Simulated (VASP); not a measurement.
A run of VASP 6.6.1 is set up as follows.

INCAR

```
SYSTEM = BaTiO3
PREC = Accurate ; ENCUT = 1340
EDIFF = 1E-6 ; ISMEAR = -1
SIGMA = 0.05 ; LREAL = .FALSE.
LASPH = .TRUE. ; NELM = 120
ALGO = Normal ; ISIF = 2
LWAVE = .FALSE. ; LCHARG = .TRUE.
GGA = PE ; LELF = .TRUE.
LVHAR = .TRUE. ; NBANDS = 28
GGA_COMPAT = .FALSE.
```

Contents of KPOINTS:

```
Automatic mesh
0
G
  4 4 4
  0 0 0
```

Contents of POSCAR:

```
BaTiO3
1.0
    3.9998000000      0.0000000000      0.0000000000
    0.0000000000      3.9998000000      0.0000000000
    0.0000000000      0.0000000000      4.0180000000
Ba Ti O
1 1 3
Direct
    0.0000000000      0.0000000000      0.0000000000
    0.5000000000      0.5000000000      0.4900000000
    0.0000000000      0.5000000000      0.5170000000
    0.5000000000      0.0000000000      0.5170000000
    0.5000000000      0.5000000000      0.0190000000
```

Potentials or basis: VASP PAW PBE potentials, release 64 (Ba_sv, Ti_sv, O_h).

Launch:

```bash
$ cat potpaw_PBE.64/Ba_sv/POTCAR potpaw_PBE.64/Ti_sv/POTCAR potpaw_PBE.64/O_h/POTCAR > POTCAR
$ mpirun -np 1 vasp_std > vasp.out
```

Q: Estimate the largest force.

A: 0.322 eV/Å.

Q: Estimate the pressure.

A: 4.0 GPa.

Q: Estimate the band gap on the k mesh.

A: 1.77 eV (least direct gap 2.06 eV).

Forces in eV/Å, atoms in the order of the input:
```
Ba   0.000  0.000  0.074
Ti   0.000  0.000 -0.219
O    0.000  0.000 -0.089
O    0.000  0.000 -0.089
O    0.000  0.000  0.322
```

Caveat: the cell stands under pressure; spin-orbit coupling is left out, which moves the levels of the heavy elements. A k mesh can miss the band edges.

The PBE single point behind this (5 atoms in its input) needed 3.9 min on one MPI rank of Intel Xeon Platinum 8259CL (Skylake/Cascade Lake). The host was shared with other jobs.
